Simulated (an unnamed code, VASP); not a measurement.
Two plane-wave programs on Mo

```
Mo
1.0
    -1.55547    1.55547    1.55547
     1.55547   -1.55547    1.55547
     1.55547    1.55547   -1.55547
Mo
1
Direct
  0.00000 0.00000 0.00000
```

Alike in both runs: functional LDA; k mesh 16 × 16 × 16; occupations gaussian, width 0.1 eV; no spin polarisation.

The unnamed code relaxed the structure, and its values are those at the end. VASP's run is a single point on that final structure, the one shown.

|  | VASP | unnamed code |
| --- | --- | --- |
| version | VASP 6.6.1 | unnamed code |
| potentials or method | VASP PAW LDA potentials, release 64 (Mo_sv), cutoff 520 eV | scalar-relativistic, plane waves, PAW |
| valence electrons in the cell | 14 | 14 |

```csv
,VASP,unnamed code,unnamed code less VASP
gap on the k mesh at the Fermi level (eV),none,none,-
pressure (GPa),1.2,0.0,-1.15
```

LDA's correlation is that of Perdew and Zunger in VASP and of Perdew and Wang (1992) in the unnamed code. A gap of «none» marks a metal or a gap that the smearing closes.

Cost of the runs:

|  | unnamed code | VASP |
| --- | --- | --- |
| wall time | 1.6 s | not given |
| run on | 4 threads | 1 core |
| processor | Intel Xeon Platinum 8375C (Ice Lake) | Intel Xeon 6975P-C (Granite Rapids) |
| launch command | `dft run input.yaml --threads 4 --pin off --max-ram 10240MiB --backend cpu --events-out ev --progress --plain --runs-dir out` | `mpirun -np 1 vasp_std > vasp.out` |

Each time is that of a single run on a host shared with other jobs, which can slow it. The unnamed code's time covers its whole relaxation, of 4 steps. The unnamed code was a development build. These times show the scale of the cost.
